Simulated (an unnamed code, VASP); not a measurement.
**Two plane-wave programs on Sb2O**

Contents of INCAR:

```
PREC = Accurate
ENCUT = 600
EDIFF = 1E-6
ISMEAR = 0
SIGMA = 0.1
LREAL = F
LASPH = T
NELM = 80
ALGO = Normal
ISIF = 3
LWAVE = F
LCHARG = F
GGA = PE
IBRION = 2
NSW = 90
EDIFFG = -0.04
```

File KPOINTS:

```
regular mesh
0
Gamma
  4 4 4
```

Contents of POSCAR:

```
Sb2O
1.0
   -3.3993780400      3.3993780400      2.7733461900
    3.3993780400     -3.3993780400      2.7733461900
    3.3993780400      3.3993780400     -2.7733461900
Sb O
4 2
Direct
    0.6579999900      0.1579999900      0.8159999800
    0.1579999900      0.3420000100      0.5000000000
    0.3420000100      0.8420000100      0.1840000200
    0.8420000100      0.6579999900      0.5000000000
    0.2500000000      0.2500000000      0.0000000000
    0.7500000000      0.7500000000      0.0000000000
```

Input for the unnamed code:

```yaml
crystal:
  lattice:
    - [-3.39937804, 3.39937804, 2.77334619]
    - [3.39937804, -3.39937804, 2.77334619]
    - [3.39937804, 3.39937804, -2.77334619]
  atoms:
    - { symbol: Sb, position: [0.65799999, 0.15799999, 0.81599998] }
    - { symbol: Sb, position: [0.15799999, 0.34200001, 0.5] }
    - { symbol: Sb, position: [0.34200001, 0.84200001, 0.18400002] }
    - { symbol: Sb, position: [0.84200001, 0.65799999, 0.5] }
    - { symbol: O, position: [0.25, 0.25, 0.0] }
    - { symbol: O, position: [0.75, 0.75, 0.0] }
basis:
  ecutwfc: 420
kpoints:
  mp_grid: { grid: [4, 4, 4] }
hamiltonian:
  xc: pbe
scf:
  occupations: { method: gaussian, width: 0.1 }
  lower_state_search: "off"
output:
  forces: true
  stress: true
  eigenvalues: true
relax:
  adjacent_minimum: "off"
  f_tol: 0.04
  max_steps: 70
  cell: { stress_tol: 0.4 }
```

Change from the starting cell: species swapped into the In2Ag type (I4/mcm, No. 140).

Alike in both runs: task relaxation of cell and atoms; functional PBE; k mesh 4 × 4 × 4; occupations gaussian, width 0.1 eV; no spin polarisation.

|  | VASP | unnamed code |
| --- | --- | --- |
| version | VASP 6.6.1 | unnamed code |
| potentials or method | VASP PAW PBE potentials, release 64 (Sb, O) | scalar-relativistic, plane waves, PAW |
| plane-wave cutoff (eV) | 600 | 420 |
| valence electrons in the cell | 32 | 72 |

```tsv
	VASP	unnamed code	unnamed code less VASP
gap on the k mesh at the Fermi level, each at its own relaxed structure (eV)	none	none	-
relaxed volume (Å³/atom)	20.15	20.22	+0.073
relaxed length of the cell vector where the two differ most in proportion (Å)	5.397	5.403	+0.0065
```

A gap of «none» marks a metal or a gap that the smearing closes. VASP's potentials hold 32 valence electrons a cell and the unnamed code's 72, so a difference there can come from the potentials and not from the codes.

The k mesh is coarse, so the values compare programs but aren't converged. Neither program's run includes spin-orbit coupling.

Time and hardware:

|  | unnamed code | VASP |
| --- | --- | --- |
| wall time | 33 s | not given |
| run on | 1 thread | 1 core |
| processor | Arm Neoverse V2 | AMD EPYC 9R45 (Zen 5) |
| launch command | `dft run input.yaml --threads 1 --pin off --max-ram 2560MiB --backend cpu --events-out ev --progress --plain --runs-dir out` | `mpirun -np 1 vasp_std > vasp.out` |

Each run was timed once on a host shared with other jobs, which can slow it. The unnamed code's time covers its whole relaxation, of 9 steps. The unnamed code was a development build. These times show the scale of the cost.
